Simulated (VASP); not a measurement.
Here is a VASP 6.6.1 calculation.

Contents of POSCAR:

```
AlN
1.0
    3.1066945046      0.0000000000      0.0000000000
   -1.5533472523      2.6904763628      0.0000000000
    0.0000000000      0.0000000000      4.9785885553
Al N
2 2
Direct
    0.3333333333      0.6666666667     -0.0007956040
    0.6666666667      0.3333333333      0.4992043960
    0.3333333333      0.6666666667      0.3807956040
    0.6666666667      0.3333333333      0.8807956040
```

The input INCAR.step1:

```
SYSTEM = AlN
ALGO = Normal
EDIFF = 1E-5
ENCUT = 660
GGA = PE
GGA_COMPAT = .FALSE.
ISMEAR = 0
LASPH = .TRUE.
LCHARG = .FALSE.
LREAL = .FALSE.
LWAVE = .TRUE.
NBANDS = 16
NELM = 120
PREC = Accurate
SIGMA = 0.01
```

File INCAR.step2:

```
SYSTEM = AlN
ALGO = Normal
EDIFF = 1E-6
ENCUT = 660
GGA_COMPAT = .FALSE.
ISIF = 2
ISMEAR = 0
ISTART = 1
LASPH = .TRUE.
LCHARG = .FALSE.
LMIXTAU = .TRUE.
LREAL = .FALSE.
LWAVE = .FALSE.
METAGGA = R2SCAN
NBANDS = 16
NELM = 120
PREC = Accurate
SIGMA = 0.01
```

File KPOINTS:

```
k-points
0
G
  6 6 4
  0 0 0
```

Potentials or basis: VASP PAW PBE potentials, release 64 (Al, N).

Launch:

```sh
$ cat potpaw_PBE.64/Al/POTCAR potpaw_PBE.64/N/POTCAR > POTCAR
$ cp INCAR.step1 INCAR
$ mpirun -np 1 vasp_std > vasp.out
$ cp INCAR.step2 INCAR
$ mpirun -np 1 vasp_std > vasp.out
```

**Question.** What does it give for the pressure?

**Answer.** -0.4 GPa.

**Question.** Predict the band gap on the k mesh.

**Answer.** 4.92 eV.

Caveat: the PAW data sets were made with another functional, which shifts forces and pressure a little.

**Experimental background.**

“Self-assembly of well-separated AlN nanowires directly on sputtered metallic TiN films”, 2019, arxiv:1910.07391 quotes, for a bulk crystal of AlN at 10 K: band gap 6.034 eV (an exciton energy, a little under the gap).

Against the measured gap of AlN, 6.034 eV (an exciton energy, a little under the gap; 10 K; quoted in “Self-assembly of well-separated AlN nanowires directly on sputtered metallic TiN films”, 2019, arxiv:1910.07391), the calculated 4.92 eV is off by -1.11 eV. 2 values of this kind are on record (6.034 to 6.0343 eV); this one was drawn at random. The value is that of r2SCAN, without temperature or zero-point motion.

The r2SCAN single point behind this (4 atoms in its input) took 87 s (wall time) on one MPI rank of AMD EPYC (Zen 4). The host was shared with other jobs.
